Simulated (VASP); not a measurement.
# WS2 in VASP: further runs

WS2 is run at these levels: PBE, LDA, RPBE; tasks: single point, relaxation of cell and atoms.

All numbers are computed with VASP 6.6.1; they aren't measurements. Logs are shortened: lines on timing, memory, paths and dates and some standing lists are left out, and cuts for length are marked.

## Step 1: The cell of the first run

The cell holds a slab with vacuum, 9 atoms: a = 3.188 Å, b = 3.188 Å, c = 30.217 Å, α = 90.00°, β = 90.00°, γ = 120.00°.

## Step 2: Single point, PBE

INCAR reads:

```
  PREC = Accurate
  ENCUT = 520
  EDIFF = 1E-7
  ISMEAR = -1
  SIGMA = 0.05
  LREAL = False
  LASPH = True
  NELM = 80
  ALGO = Normal
  ISIF = 2
  LWAVE = False
  LCHARG = False
  GGA = PE
  NBANDS = 49
```

KPOINTS reads:

```
Automatic mesh
0
Gamma
  10 10 1
```

POSCAR reads:

```
WS2
1.0
    3.1877054229      0.0000000000      0.0000000000
   -1.5938527115      2.7606338760      0.0000000000
    0.0000000000      0.0000000000     30.2167620156
W S
3 6
Direct
    0.6666666667      0.3333333333      0.4149564168
    0.6666666667      0.3333333333      0.9046886076
    0.0000000000      0.0000000000      0.6595329347
    0.6666666667      0.3333333333      0.6075370929
    0.0000000000      0.0000000000      0.3629615003
    0.0000000000      0.0000000000      0.8526914557
    0.6666666667      0.3333333333      0.7115287534
    0.0000000000      0.0000000000      0.4669534172
    0.0000000000      0.0000000000      0.9566838115
```

Potentials or basis: VASP PAW PBE potentials, release 64 (W_sv, S).

The run is started by

```console
$ cat potpaw_PBE.64/W_sv/POTCAR potpaw_PBE.64/S/POTCAR > POTCAR
$ mpirun -np 1 vasp_std > vasp.out
```

OUTCAR:

```text
PREC = Accurate
   ENCUT = 520
   EDIFF = 1E-7
   ISMEAR = -1
   LREAL = False
   LASPH = True
   NELM = 80
   ISIF = 2
   GGA = PE

 ion  position               nearest neighbor table
   1  0.667  0.333  0.415-   5 2.42   5 2.42   5 2.42   8 2.42   8 2.42   8 2.42
   2  0.667  0.333  0.905-   9 2.42   9 2.42   9 2.42   6 2.42   6 2.42   6 2.42
   3  0.000  0.000  0.660-   7 2.42   7 2.42   7 2.42   4 2.42   4 2.42   4 2.42
   4  0.667  0.333  0.608-   3 2.42   3 2.42   3 2.42
   5  0.000  0.000  0.363-   1 2.42   1 2.42   1 2.42
   6  0.000  0.000  0.853-   2 2.42   2 2.42   2 2.42
   7  0.667  0.333  0.712-   3 2.42   3 2.42   3 2.42
   8  0.000  0.000  0.467-   1 2.42   1 2.42   1 2.42
   9  0.000  0.000  0.957-   2 2.42   2 2.42   2 2.42

  LATTYP: Found a hexagonal cell.
 ALAT       =     3.1877054229
 C/A-ratio  =     9.4791575779

  Lattice vectors:

 A1 = (   3.1877054229,   0.0000000000,   0.0000000000)
 A2 = (  -1.5938527115,   2.7606338760,   0.0000000000)
 A3 = (   0.0000000000,   0.0000000000,  30.2167620156)

Analysis of symmetry for initial positions (statically):
=====================================================================
 Subroutine PRICEL returns:
 Original cell was already a primitive cell.

 Routine SETGRP: Setting up the symmetry group for a
 hexagonal supercell.

 Subroutine GETGRP returns: Found  6 space group operations
 (whereof  6 operations were pure point group operations)
 out of a pool of 24 trial point group operations.

The static configuration has the point symmetry C_3v.

Analysis of symmetry for dynamics (positions and initial velocities):
=====================================================================
 Subroutine PRICEL returns:
 Original cell was already a primitive cell.

 Routine SETGRP: Setting up the symmetry group for a
 hexagonal supercell.

 Subroutine GETGRP returns: Found  6 space group operations
 (whereof  6 operations were pure point group operations)
 out of a pool of 24 trial point group operations.

The dynamic configuration has the point symmetry C_3v.

 Subroutine INISYM returns: Found  6 space group operations
 (whereof  6 operations are pure point group operations),
 and found     1 'primitive' translations

----------------------------------------------------------------------------------------

                                     Primitive cell

  volume of cell :     265.9102

  direct lattice vectors                    reciprocal lattice vectors
     3.187705423  0.000000000  0.000000000     0.313705273  0.181117824  0.000000000
    -1.593852712  2.760633876  0.000000000     0.000000000  0.362235648  0.000000000
     0.000000000  0.000000000 30.216762016     0.000000000  0.000000000  0.033094214

  length of vectors
     3.187705423  3.187705423 30.216762016     0.362235648  0.362235648  0.033094214

  position of ions in fractional coordinates (direct lattice)
     0.666666667  0.333333333  0.414956417
     0.666666667  0.333333333  0.904688608
     0.000000000  0.000000000  0.659532935
     0.666666667  0.333333333  0.607537093
     0.000000000  0.000000000  0.362961500
     0.000000000  0.000000000  0.852691456
     0.666666667  0.333333333  0.711528753
     0.000000000  0.000000000  0.466953417
     0.000000000  0.000000000  0.956683811

  ion indices of the primitive-cell ions
   primitive index   ion index
                 1           1
                 2           2
                 3           3
                 4           4
                 5           5
                 6           6
                 7           7
                 8           8
                 9           9

----------------------------------------------------------------------------------------

 KPOINTS: Automatic mesh

Automatic generation of k-mesh.
 Grid dimensions read from file:
 generate k-points for:   10   10    1

 Generating k-lattice:

  Cartesian coordinates                     Fractional coordinates (reciprocal lattice)
     0.031370527  0.018111782  0.000000000     0.100000000  0.000000000  0.000000000
     0.000000000  0.036223565  0.000000000     0.000000000  0.100000000  0.000000000
     0.000000000  0.000000000  0.033094214     0.000000000  0.000000000  1.000000000

  Length of vectors
     0.036223565  0.036223565  0.033094214

  Shift w.r.t. Gamma in fractional coordinates (k-lattice)
     0.000000000  0.000000000  0.000000000

 Subroutine IBZKPT returns following result:
 ===========================================

 Found     14 irreducible k-points:

 Following reciprocal coordinates:
            Coordinates               Weight
  0.000000  0.000000  0.000000      1.000000
  0.100000 -0.000000  0.000000      6.000000
  0.200000 -0.000000  0.000000      6.000000
  0.300000 -0.000000  0.000000      6.000000
  0.400000  0.000000  0.000000      6.000000
  0.500000 -0.000000  0.000000      3.000000
  0.100000  0.100000  0.000000      6.000000
  0.200000  0.100000  0.000000     12.000000
  0.300000  0.100000  0.000000     12.000000
  0.400000  0.100000  0.000000     12.000000
  0.200000  0.200000  0.000000      6.000000
  0.300000  0.200000  0.000000     12.000000
  0.400000  0.200000  0.000000      6.000000
  0.300000  0.300000  0.000000      6.000000
   k-points           NKPTS =     14   k-points in BZ     NKDIM =     14   number of bands    NBANDS=     49
   number of dos      NEDOS =    301   number of ions     NIONS =      9
   total plane-waves  NPLWV = 138240
   dimension x,y,z NGX =    24 NGY =   24 NGZ =  240
   dimension x,y,z NGXF=    48 NGYF=   48 NGZF=  480
   ions per type =               3   6
   NGX,Y,Z   is equivalent  to a cutoff of  12.52, 12.52, 13.20 a.u.
   NGXF,Y,Z  is equivalent  to a cutoff of  25.03, 25.03, 26.41 a.u.
 SYSTEM =  unknown system
   PREC   = accura    normal or accurate (medium, high low for compatibility)
   ISTART =      0    job   : 0-new  1-cont  2-samecut
   ICHARG =      2    charge: 1-file 2-atom 10-const
   ISPIN  =      1    spin polarized calculation?
   LNONCOLLINEAR =      F non collinear calculations
   LSORBIT =      F    spin-orbit coupling
   LASPH  =      T    aspherical Exc in radial PAW
   ENCUT  =  520.0 eV  38.22 Ry    6.18 a.u.   5.93  5.93 56.18*2*pi/ulx,y,z
   NELM   =     80;   NELMIN=  2; NELMDL= -5     # of ELM steps
   EDIFF  = 0.1E-06   stopping-criterion for ELM
   LREAL  =      F    real-space projection
   EDIFFG = 0.1E-05   stopping-criterion for IOM
   NSW    =      0    number of steps for IOM
   IBRION =     -1    ionic relax: 0-MD 1-quasi-New 2-CG
   NFREE  =      0    steps in history (QN), initial steepest desc. (CG)
   ISIF   =      2    stress and relaxation
   ISYM   =      2    0-nonsym 1-usesym 2-fastsym
   POTIM  = 0.5000    time-step for ionic-motion
   TEBEG  =    0.0;   TEEND  =   0.0 temperature during run
   PSTRESS=    0.0 pullay stress
   NELECT =      78.0000    total number of electrons
   NUPDOWN=      -1.0000    fix difference up-down
   EMIN   =  10.00;   EMAX   =-10.00  energy-range for DOS
   EFERMI =   0.00;   METHOD = LEGACY
   ISMEAR =    -1;   SIGMA  =   0.05  broadening in eV -4-tet -1-fermi 0-gaus
   EFERMI_NEDOS =   21; number of points for ismear=-14 and -15
   IALGO  =     38    algorithm
   IMIX   =      4    mixing-type and parameters
     AMIX     =   0.40;   BMIX     =  1.00
     AMIX_MAG =   1.60;   BMIX_MAG =  1.00
  volume/ion in A,a.u.               =      29.55       199.38
  Fermi-wavevector in a.u.,A,eV,Ry     =   1.087747  2.055545 16.098338  1.183194
  Thomas-Fermi vector in A             =   2.223914
   LORBIT       =      0    0 simple, 1 ext, 2 COOP (PROOUT), +10 PAW based schemes
   GGA     = PE    functional components
   LHFCALC =     F    Hartree Fock is set to
   AEXX    =    0.0000 exact exchange contribution
   IVDW    =     0    specifies the selected vdW correction
   LEPSILON=     F    determine dielectric tensor
   LRPA    =     F    only Hartree local field effects (RPA)
 non-spin polarized calculation
  energy-cutoff  :      520.00
  volume of cell :      265.91
 maximum number of plane-waves:      7212
 NGX is ok and might be reduce to    24
   NGX = 11   NGY = 11   NGZ =113

 number of electron      78.0000005 magnetization

 Free energy of the ion-electron system (eV)
  ---------------------------------------------------
  ext. energy  EPLUGINS =         0.00000000
  ---------------------------------------------------
  free energy    TOTEN  =       -71.03798091 eV

  energy without entropy =      -71.03798091  energy(sigma->0) =      -71.03798091

 E-fermi :   2.8255     XC(G=0):  -7.2123

 val. band max:        1.9613701817   @ k =   0.0000   0.0000   0.0000
 cond. band min:       3.8368144801   @ k =   0.2000   0.1000   0.0000
 fundamental gap:      1.8754442984
 Fermi energy:         2.8255401133

 k-point     1 :       0.0000    0.0000    0.0000
  band No.  band energies     occupation
      1     -72.2020      2.00000
      2     -72.2020      2.00000
      3     -72.2020      2.00000
      4     -36.4300      2.00000
      5     -36.4299      2.00000
      6     -36.4299      2.00000
[... 41 lines left out ...]
     48       4.8597      0.00000
     49       4.8629      0.00000

 k-point     2 :       0.1000   -0.0000    0.0000
  band No.  band energies     occupation
      1     -72.2005      2.00000
      2     -72.2004      2.00000
      3     -72.2004      2.00000
      4     -36.4243      2.00000
      5     -36.4242      2.00000
      6     -36.4242      2.00000
[... 41 lines left out ...]
     48       4.7238      0.00000
     49       5.0071      0.00000

 k-point     3 :       0.2000   -0.0000    0.0000
  band No.  band energies     occupation
      1     -72.1964      2.00000
      2     -72.1963      2.00000
      3     -72.1963      2.00000
      4     -36.4094      2.00000
      5     -36.4093      2.00000
      6     -36.4093      2.00000
[... 561 lines left out ...]
     48       5.5562      0.00000
     49       6.7753      0.00000

 k-point    14 :       0.3000    0.3000    0.0000
  band No.  band energies     occupation
      1     -72.1840      2.00000
      2     -72.1840      2.00000
      3     -72.1840      2.00000
      4     -36.5430      2.00000
      5     -36.5429      2.00000
      6     -36.5429      2.00000
[... 41 lines left out ...]
     48       5.7282      0.00000
     49       7.1917      0.00000

------------------------ aborting loop because EDIFF is reached ----------------------------------------

  FORCE on cell =-STRESS in cart. coord.  units (eV):
  Direction    XX          YY          ZZ          XY          YZ          ZX
  --------------------------------------------------------------------------------------
  -------------------------------------------------------------------------------------
  Total       -0.0470089     -0.0470089     -0.0607192      0.0000000      0.0000000     -0.0000000
  in kB       -0.2832405     -0.2832405     -0.3658489      0.0000000      0.0000000     -0.0000000
  external PRESSURE =      -0.3107766 kB  Pullay stress =       0.0000000 kB

 VOLUME and BASIS-vectors are now :
 -----------------------------------------------------------------------------
  energy-cutoff  :      520.00
  volume of cell :      265.91
      direct lattice vectors                 reciprocal lattice vectors
     3.187705423  0.000000000  0.000000000     0.313705273  0.181117824  0.000000000
    -1.593852712  2.760633876  0.000000000     0.000000000  0.362235648  0.000000000
     0.000000000  0.000000000 30.216762016     0.000000000  0.000000000  0.033094214

 POSITION                                       TOTAL-FORCE (eV/Angst)
 -----------------------------------------------------------------------------------
      1.59385      0.92021     12.53864         0.000000      0.000000     -0.000342
      1.59385      0.92021     27.33676        -0.000000     -0.000000      0.000822
      0.00000      0.00000     19.92895         0.000000     -0.000000     -0.000079
      1.59385      0.92021     18.35780        -0.000000      0.000000     -0.001912
      0.00000      0.00000     10.96752        -0.000000      0.000000     -0.001887
      0.00000      0.00000     25.76557         0.000000     -0.000000     -0.001608
      1.59385      0.92021     21.50010        -0.000000     -0.000000      0.001949
      0.00000      0.00000     14.10982         0.000000     -0.000000      0.001435
      0.00000      0.00000     28.90789         0.000000     -0.000000      0.001621
 -----------------------------------------------------------------------------------
    total drift:                               -0.000000      0.000000      0.000611

  FREE ENERGIE OF THE ION-ELECTRON SYSTEM (eV)
  ---------------------------------------------------
  free  energy   TOTEN  =       -71.0379809103 eV

  energy  without entropy=      -71.0379809082  energy(sigma->0) =      -71.03798091
```

Wall time 8 min (1 thread of Intel Xeon 8259CL, shared host); peak memory 0.44 GiB.

What came out:

| Quantity | Value |
| --- | --- |
| Free energy | -71.0380 eV |
| Band gap on the k mesh | 1.88 eV (least direct gap 2.15 eV) |

Levels at points of the mesh, in eV from the valence-band top:
```csv
k point,band 35,band 36,band 37,band 38,band 39,band 40,band 41,band 42,band 43,band 44
"(0.00, 0.00, 0.00)",-1.74,-1.74,-0.30,-0.15,0.00,2.75,2.75,2.75,2.75,2.75
"(0.50, 0.00, 0.00)",-1.40,-1.39,-1.05,-1.05,-1.04,2.71,2.71,2.71,3.14,3.16
```

Caveat: spin-orbit coupling is left out, which moves the levels of the heavy elements.

[end of part 1 of 2]
